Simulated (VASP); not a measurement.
# MoS2 (P-3m1) in VASP: further runs

MoS2 is run at these levels: LDA; tasks: relaxation of cell and atoms.

Program: VASP 6.6.1. These are calculated values, not measurements. Logs are shortened: lines on timing, memory, paths and dates and some standing lists are left out, and cuts for length are marked.

### 1 The cell of the first run

The structure is trigonal, space group P-3m1 (No. 164). Conventional cell: a = 3.227 Å, b = 3.227 Å, c = 6.312 Å, α = 90.00°, β = 90.00°, γ = 120.00°. Within 3.3 Å of Mo (site symmetry -3m) lie 6 S at 2.42 Å and 6 Mo at 3.23 Å. S (site symmetry 3m) has 3 Mo at 2.42 Å and 6 S at 3.23 Å within 3.3 Å.

### 2 Relaxation of cell and atoms, LDA, target pressure 20 GPa, at which the enthalpy is minimised

The input, INCAR:

```
SYSTEM = MoS2
PREC = Accurate ; ENCUT = 500
EDIFF = 1E-7 ; ISMEAR = -1
SIGMA = 0.1 ; LREAL = .False.
LASPH = .True. ; NELM = 120
ALGO = Normal ; ISIF = 3
LWAVE = .False. ; LCHARG = .False.
GGA = CA ; IBRION = 2
NSW = 80 ; EDIFFG = -0.01
PSTRESS = 200.0 ; GGA_COMPAT = .False.
NELMIN = 4
```

The input, KPOINTS:

```
regular mesh
0
Gamma
  10 10 5
  0 0 0
```

The input, POSCAR:

```
MoS2
1.0
    3.2274600000      0.0000000000      0.0000000000
   -1.6137300000      2.7950700000      0.0000000000
    0.0000000000      0.0000000000      6.3124700000
Mo S
1 2
Direct
    0.0000000000      0.0000000000      0.5000000000
    0.3333333333      0.6666666667      0.2553200000
    0.6666666667      0.3333333333      0.7446800000
```

Potentials or basis: VASP PAW LDA potentials, release 64 (Mo_sv, S).

Started as:

```bash
$ cat potpaw_LDA.64/Mo_sv/POTCAR potpaw_LDA.64/S/POTCAR > POTCAR
$ mpirun -np 1 vasp_std > vasp.out
```

OUTCAR:

```text
SYSTEM = MoS2
   PREC = Accurate
   ENCUT = 500
   EDIFF = 1E-7
   ISMEAR = -1
   LREAL = .False.
   LASPH = .True.
   NELM = 120
   ISIF = 3
   GGA = CA
   IBRION = 2
   NSW = 80
   EDIFFG = -0.01
   PSTRESS = 200.0
   NELMIN = 4

 ion  position               nearest neighbor table
   1  0.000  0.000  0.500-   2 2.42   3 2.42   3 2.42   2 2.42   3 2.42   2 2.42
   2  0.333  0.667  0.255-   1 2.42   1 2.42   1 2.42
   3  0.667  0.333  0.745-   1 2.42   1 2.42   1 2.42

  LATTYP: Found a hexagonal cell.
 ALAT       =     3.2274600000
 C/A-ratio  =     1.9558631246

  Lattice vectors:

 A1 = (   3.2274600000,   0.0000000000,   0.0000000000)
 A2 = (  -1.6137300000,   2.7950700000,   0.0000000000)
 A3 = (   0.0000000000,   0.0000000000,   6.3124700000)

Analysis of symmetry for initial positions (statically):
=====================================================================
 Subroutine PRICEL returns:
 Original cell was already a primitive cell.

 Routine SETGRP: Setting up the symmetry group for a
 hexagonal supercell.

 Subroutine GETGRP returns: Found 12 space group operations
 (whereof 12 operations were pure point group operations)
 out of a pool of 24 trial point group operations.

The static configuration has the point symmetry D_3d.

Analysis of symmetry for dynamics (positions and initial velocities):
=====================================================================
 Subroutine PRICEL returns:
 Original cell was already a primitive cell.

 Routine SETGRP: Setting up the symmetry group for a
 hexagonal supercell.

 Subroutine GETGRP returns: Found 12 space group operations
 (whereof 12 operations were pure point group operations)
 out of a pool of 24 trial point group operations.

The dynamic configuration has the point symmetry D_3d.

 Subroutine INISYM returns: Found 12 space group operations
 (whereof 12 operations are pure point group operations),
 and found     1 'primitive' translations

----------------------------------------------------------------------------------------

                                     Primitive cell

  volume of cell :      56.9446

  direct lattice vectors                    reciprocal lattice vectors
     3.227460000  0.000000000  0.000000000     0.309841175  0.178886396  0.000000000
    -1.613730000  2.795070000  0.000000000     0.000000000  0.357772793  0.000000000
     0.000000000  0.000000000  6.312470000     0.000000000  0.000000000  0.158416594

  length of vectors
     3.227460000  3.227466625  6.312470000     0.357773527  0.357772793  0.158416594

  position of ions in fractional coordinates (direct lattice)
     0.000000000  0.000000000  0.500000000
     0.333333333  0.666666667  0.255320000
     0.666666667  0.333333333  0.744680000

  ion indices of the primitive-cell ions
   primitive index   ion index
                 1           1
                 2           2
                 3           3

----------------------------------------------------------------------------------------

 KPOINTS: regular mesh

Automatic generation of k-mesh.
 Grid dimensions read from file:
 generate k-points for:   10   10    5

 Generating k-lattice:

  Cartesian coordinates                     Fractional coordinates (reciprocal lattice)
     0.030984118  0.017888640  0.000000000     0.100000000  0.000000000  0.000000000
     0.000000000  0.035777279  0.000000000     0.000000000  0.100000000  0.000000000
     0.000000000  0.000000000  0.031683319     0.000000000  0.000000000  0.200000000

  Length of vectors
     0.035777353  0.035777279  0.031683319

  Shift w.r.t. Gamma in fractional coordinates (k-lattice)
     0.000000000  0.000000000  0.000000000

 Subroutine IBZKPT returns following result:
 ===========================================

 Found     58 irreducible k-points:

 Following reciprocal coordinates:
            Coordinates               Weight
  0.000000  0.000000  0.000000      1.000000
  0.100000  0.000000  0.000000      6.000000
  0.200000  0.000000  0.000000      6.000000
  0.300000  0.000000  0.000000      6.000000
  0.400000  0.000000  0.000000      6.000000
  0.500000  0.000000  0.000000      3.000000
[... 16 lines left out ...]
  0.000000  0.400000  0.200000      6.000000
  0.500000  0.000000  0.200000      6.000000
 [... further k-points ...]
   k-points           NKPTS =     58   k-points in BZ     NKDIM =     58   number of bands    NBANDS=     17
   number of dos      NEDOS =    301   number of ions     NIONS =      3
   total plane-waves  NPLWV =  27648
   dimension x,y,z NGX =    24 NGY =   24 NGZ =   48
   dimension x,y,z NGXF=    48 NGYF=   48 NGZF=   96
   ions per type =               1   2
   NGX,Y,Z   is equivalent  to a cutoff of  12.36, 12.36, 12.64 a.u.
   NGXF,Y,Z  is equivalent  to a cutoff of  24.72, 24.72, 25.28 a.u.
 SYSTEM =  MoS2
   PREC   = accura    normal or accurate (medium, high low for compatibility)
   ISTART =      0    job   : 0-new  1-cont  2-samecut
   ICHARG =      2    charge: 1-file 2-atom 10-const
   ISPIN  =      1    spin polarized calculation?
   LNONCOLLINEAR =      F non collinear calculations
   LSORBIT =      F    spin-orbit coupling
   LASPH  =      T    aspherical Exc in radial PAW
   ENCUT  =  500.0 eV  36.75 Ry    6.06 a.u.   5.88  5.88 11.51*2*pi/ulx,y,z
   NELM   =    120;   NELMIN=  4; NELMDL= -5     # of ELM steps
   EDIFF  = 0.1E-06   stopping-criterion for ELM
   LREAL  =      F    real-space projection
   EDIFFG = -.1E-01   stopping-criterion for IOM
   NSW    =     80    number of steps for IOM
   IBRION =      2    ionic relax: 0-MD 1-quasi-New 2-CG
   NFREE  =      1    steps in history (QN), initial steepest desc. (CG)
   ISIF   =      3    stress and relaxation
   ISYM   =      2    0-nonsym 1-usesym 2-fastsym
   POTIM  = 0.5000    time-step for ionic-motion
   TEBEG  =    0.0;   TEEND  =   0.0 temperature during run
   PSTRESS=  200.0 pullay stress
   NELECT =      26.0000    total number of electrons
   NUPDOWN=      -1.0000    fix difference up-down
   EMIN   =  10.00;   EMAX   =-10.00  energy-range for DOS
   EFERMI =   0.00;   METHOD = LEGACY
   ISMEAR =    -1;   SIGMA  =   0.10  broadening in eV -4-tet -1-fermi 0-gaus
   EFERMI_NEDOS =   21; number of points for ismear=-14 and -15
   IALGO  =     38    algorithm
   IMIX   =      4    mixing-type and parameters
     AMIX     =   0.40;   BMIX     =  1.00
     AMIX_MAG =   1.60;   BMIX_MAG =  1.00
  volume/ion in A,a.u.               =      18.98       128.09
  Fermi-wavevector in a.u.,A,eV,Ry     =   1.260613  2.382212 21.621619  1.589144
  Thomas-Fermi vector in A             =   2.394113
   LORBIT       =      0    0 simple, 1 ext, 2 COOP (PROOUT), +10 PAW based schemes
   GGA     = CA    functional components
   LHFCALC =     F    Hartree Fock is set to
   AEXX    =    0.0000 exact exchange contribution
   IVDW    =     0    specifies the selected vdW correction
   LEPSILON=     F    determine dielectric tensor
   LRPA    =     F    only Hartree local field effects (RPA)
 conjugate gradient relaxation of ions
 non-spin polarized calculation
  energy-cutoff  :      500.00
  volume of cell :       56.94
 maximum number of plane-waves:      1464
   NGX = 11   NGY = 11   NGZ = 23

--------------------------------------- Ionic step        1  -------------------------------------------

 number of electron      26.0000002 magnetization

 Free energy of the ion-electron system (eV)
  ---------------------------------------------------
  ext. energy  EPLUGINS =         0.00000000
  ---------------------------------------------------
  free energy    TOTEN  =       -23.56564794 eV

  energy without entropy =      -23.52407453  energy(sigma->0) =      -23.54486123

------------------------ aborting loop because EDIFF is reached ----------------------------------------

  FORCE on cell =-STRESS in cart. coord.  units (eV):
  Direction    XX          YY          ZZ          XY          YZ          ZX
  --------------------------------------------------------------------------------------
  -------------------------------------------------------------------------------------
  Total       -2.4298488     -2.4298621     -1.2473862      0.0000000      0.0000000      0.0000000
  in kB      -68.3654940    -68.3658682    -35.0960812      0.0000000      0.0000000      0.0000000
  external PRESSURE =    -257.2758145 kB  Pullay stress =     200.0000000 kB
[... 100 lines left out ...]
  energy  without entropy=      -23.3651956538  energy(sigma->0) =      -23.38254896

  enthalpy is  TOTEN    =       -17.1617510428 eV   P V=        6.2381512245

 E-fermi :   9.7578     XC(G=0): -11.9439

 val. band max:        9.7107360189   @ k =   0.2000   0.2000   0.4000
 cond. band min:       9.8507604963   @ k =  -0.1000   0.3000   0.2000
 fundamental gap:      0.1400244774
 Fermi energy:         9.7577633285

 k-point     1 :       0.0000    0.0000    0.0000
  band No.  band energies     occupation
      1     -51.4963      2.00000
      2     -25.9762      2.00000
      3     -25.5126      2.00000
      4     -25.5126      2.00000
      5      -6.3005      2.00000
      6      -4.4017      2.00000
[... 457 lines left out ...]
      4     -25.6899      2.00000
      5      -4.0243      2.00000
      6      -2.8595      2.00000
[... 9 lines left out ...]
     16      13.7993      0.00000
     17      14.1196      0.00000

 [... further k-points ...]

[... ionic steps 4 to 20 ...]

--------------------------------------- Ionic step       21  -------------------------------------------

 number of electron      26.0000005 magnetization

------------------------ aborting loop because EDIFF is reached ----------------------------------------
[... 73 lines left out ...]
--------------------------------------- Ionic step       23  -------------------------------------------

 number of electron      26.0000006 magnetization

 Free energy of the ion-electron system (eV)
  ---------------------------------------------------
  ext. energy  EPLUGINS =         0.00000000
  ---------------------------------------------------
  free energy    TOTEN  =       -23.27859975 eV

  energy without entropy =      -23.24070835  energy(sigma->0) =      -23.25965405

 E-fermi :  11.6081     XC(G=0): -12.6640

 val. band max:       11.6052465330   @ k =  -0.2000   0.5000   0.2000
 cond. band min:      11.6294731696   @ k =   0.4000   0.2000   0.2000
 fundamental gap:      0.0242266366
 Fermi energy:        11.6081198875

 k-point     1 :       0.0000    0.0000    0.0000
  band No.  band energies     occupation
      1     -49.6265      2.00000
      2     -24.0412      2.00000
      3     -23.7327      2.00000
      4     -23.7326      2.00000
      5      -5.4207      2.00000
      6      -1.5885      2.00000
[... 457 lines left out ...]
      4     -23.8712      2.00000
      5      -2.5909      2.00000
      6      -1.5549      2.00000
[... 9 lines left out ...]
     16      15.4814      0.00000
     17      15.7514      0.00000

 [... further k-points ...]

------------------------ aborting loop because EDIFF is reached ----------------------------------------

  FORCE on cell =-STRESS in cart. coord.  units (eV):
  Direction    XX          YY          ZZ          XY          YZ          ZX
  --------------------------------------------------------------------------------------
  -------------------------------------------------------------------------------------
  Total        5.1282483      5.1283469      5.1170215      0.0000000      0.0000000      0.0000000
  in kB      199.9116343    199.9154793    199.4739869      0.0000000      0.0000000      0.0000000
  external PRESSURE =      -0.2329665 kB  Pullay stress =     200.0000000 kB
[... 22 lines left out ...]
  energy  without entropy=      -23.2407083526  energy(sigma->0) =      -23.25965405

  enthalpy is  TOTEN    =       -18.1480846580 eV   P V=        5.1305150927

 reached required accuracy - stopping structural energy minimisation
```

Wall time 18 min (1 thread of Oxide Virtual Turin-like, shared host); peak memory 0.17 GiB.

What came out:

- Free energy: -23.2786 eV
- Relaxed volume: 13.70 Å³/atom
- Relaxed cell: a = 3.045 Å, b = 3.045 Å, c = 5.119 Å, α = 90.00°, β = 90.00°, γ = 120.00°
- Space group after relaxing (to 0.1 Å): P-3m1 (No. 164)
- Energy change on relaxing (the run minimises the enthalpy): +95.7 meV/atom
- Ionic steps: 23
- Pressure after relaxing: 20.0 GPa
- Largest force after relaxing: 0.009 eV/Å
- Band gap on the k mesh: zero (bands 13 and 14 overlap by 1.59 eV)

Forces in eV/Å, atoms in the order of the input:
```
Mo   0.000  0.000  0.000
S    0.000  0.000 -0.009
S    0.000  0.000  0.009
```

Step by step:
| step | energy change (eV) | largest force (eV/Å) | pressure (GPa) | volume (Å³) |
| --- | --- | --- | --- | --- |
| 1 | 0.0000 | 0.1372 | -5.73 | 56.94 |
| 2 | 6.7219 | 13.9923 | 162.68 | 35.33 |
| 3 | 0.1657 | 2.2818 | 15.97 | 49.97 |
| 4 | 0.2321 | 2.5581 | 18.70 | 49.36 |
| 5 | 0.2643 | 2.6820 | 19.93 | 49.09 |
| 6 | 0.2068 | 1.4510 | 20.38 | 45.71 |
| 7 | 0.3698 | 0.5106 | 22.10 | 43.67 |
| 8 | 0.1750 | 0.0618 | 14.64 | 44.12 |
| 9 | 0.0714 | 0.5568 | 8.27 | 44.48 |
| 10 | 0.0755 | 0.4214 | 9.67 | 44.00 |
| 11 | 0.1399 | 0.0208 | 14.71 | 42.51 |
| 12 | 0.7500 | 0.2980 | 31.08 | 39.31 |
| 13 | 0.1969 | 0.2513 | 17.85 | 41.92 |
| 14 | 0.2208 | 0.2868 | 18.70 | 41.72 |
| 15 | 0.2332 | 0.2640 | 19.11 | 41.60 |
| 16 | 0.2739 | 0.1932 | 20.38 | 41.22 |
| 17 | 0.3711 | 0.0417 | 23.11 | 40.48 |
| 18 | 0.3002 | 0.1498 | 21.17 | 41.00 |
| 19 | 0.2842 | 0.0008 | 19.86 | 41.12 |
| 20 | 0.2855 | 0.0127 | 19.96 | 41.11 |
| 21 | 0.2858 | 0.0155 | 19.99 | 41.11 |
| 22 | 0.2861 | 0.0139 | 19.99 | 41.11 |
| 23 | 0.2870 | 0.0091 | 19.98 | 41.10 |

Final structure:
```
Mo S
1.0
     3.04486    0.00000    0.00000
    -1.52243    2.63695    0.00000
     0.00000    0.00000    5.11886
Mo S
1 2
Cartesian
  0.0000 0.0000 2.5594
  0.0000 1.7580 0.9968
  1.5224 0.8790 4.1221
```

Caveat: the cell is relaxed towards a set pressure, so the run minimises the enthalpy, not the energy; the volume moved by over 15 % at a fixed basis, so the end points are rough.

(Part 1 of 2 ends here.)

The gap in the log of VASP goes by the Fermi energy; the results here count the filled bands.